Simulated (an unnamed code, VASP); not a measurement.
## One calculation of K, two programs

INCAR

```
PREC = Accurate ; ENCUT = 520
EDIFF = 1E-6 ; ISMEAR = -1
SIGMA = 0.2 ; LREAL = False
LASPH = True ; NELM = 100
ALGO = Normal ; ISIF = 2
LWAVE = False ; LCHARG = False
GGA = CA ; NBANDS = 10
```

KPOINTS

```
regular mesh
0
Gamma
  9 9 9
```

File POSCAR:

```
K
1.0
   -2.5241928768      2.5241928768      2.5241928768
    2.5241928768     -2.5241928768      2.5241928768
    2.5241928768      2.5241928768     -2.5241928768
K
1
Direct
    0.0000000000      0.0000000000      0.0000000000
```

Input for the unnamed code:

```yaml
crystal:
  lattice:
    - [-2.5241928768, 2.5241928768, 2.5241928768]
    - [2.5241928768, -2.5241928768, 2.5241928768]
    - [2.5241928768, 2.5241928768, -2.5241928768]
  atoms:
    - { symbol: K, position: [0.0, 0.0, 0.0] }
hamiltonian:
  xc: lda
  pseudopotentials:
    kind: paw
    paw:
      K: "pseudopotentials/K.paw"
basis:
  ecutwfc: 420
  fft_grid_basis: typed
kpoints:
  mp_grid: { grid: [9, 9, 9], shift: [0, 0, 0] }
magnetization:
  spin_polarized: false
scf:
  occupations: { method: fermi_dirac, width: 0.2 }
  lower_state_search: "off"
output:
  stress: true
  write_density: true
  write_potential: true
  elf: true
  volumetric_format: npy
```

Alike in both runs: task single point; functional LDA; k mesh 9 × 9 × 9; occupations fermi-dirac, width 0.2 eV; no spin polarisation.

|  | VASP | unnamed code |
| --- | --- | --- |
| version | VASP 6.6.1 | unnamed code |
| potentials or method | VASP PAW LDA potentials, release 64 (K_sv), cutoff 520 eV | plane waves (420 eV) with PAW, scalar-relativistic |
| valence electrons in the cell | 9 | 9 |

```tsv
	VASP	unnamed code	unnamed code less VASP
pressure (GPa)	0.0	0.0	+0.02
```

LDA's correlation is that of Perdew and Zunger in VASP and of Perdew and Wang (1992) in the unnamed code.

How long it took:

- unnamed code: 0.67 s of wall time on 2 threads of an Arm Neoverse V2, started by `dft run input.yaml --threads 2 --pin off --max-ram 5120MiB --backend cpu --events-out ev --progress --plain --runs-dir out`.

Each time is that of a single run on a host shared with other jobs, which can slow it. A time includes anything else that the run computed. The unnamed code was a development build. These times show the scale of the cost.
